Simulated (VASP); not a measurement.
Set up this calculation in VASP 6.6.1, as the native input.

```
Task                   : single point
Functional             : PBEsol
Potentials or basis    : VASP PAW PBE potentials, release 64 (Al, C)
Cutoff                 : 600 eV
k mesh                 : 8 × 8 × 8
Occupations            : methfessel-paxton, width 0.15 eV
Spin                   : no spin polarisation
Dipole correction      : no
Further INCAR settings : ALGO = Normal; EDIFF = 1e-06; NBANDS = 16
```

The structure of AlC3 lies in POSCAR:

```
AlC3
1.0
    3.1787114139      0.0000000000      0.0000000000
    0.0000000000      3.1787114139      0.0000000000
    0.0000000000      0.0000000000      3.1787114139
Al C
1 3
Direct
    0.0000000000      0.0000000000      0.0000000000
    0.0000000000      0.5000000000      0.5000000000
    0.5000000000      0.0000000000      0.5000000000
    0.5000000000      0.5000000000      0.0000000000
```

One way to write it, as run:

INCAR

```
PREC = Accurate
ENCUT = 600
EDIFF = 1E-6
ISMEAR = 1
SIGMA = 0.15
LREAL = False
LASPH = True
NELM = 120
ALGO = Normal
ISIF = 2
LWAVE = False
LCHARG = False
GGA = PS
NBANDS = 16
GGA_COMPAT = False
```

KPOINTS

```
regular mesh
0
Gamma
  8 8 8
```

Potentials or basis: VASP PAW PBE potentials, release 64 (Al, C).

Launch:

```sh
$ cat potpaw_PBE.64/Al/POTCAR potpaw_PBE.64/C/POTCAR > POTCAR
$ mpirun -np 1 vasp_std > vasp.out
```

It gave:

```yaml
Pressure: -0.1 GPa
Band_gap_on_the_k_mesh: zero (an odd number of electrons rules out a gap without spin polarisation)
```

Caveat: the PAW data sets were made with another functional, which shifts forces and pressure a little; an odd number of electrons without spin polarisation forces a metal; a magnetic or distorted state may lie lower.

Wall time 25 s on 1 thread of AMD EPYC (Zen 3) (shared host), peak memory 0.13 GiB.
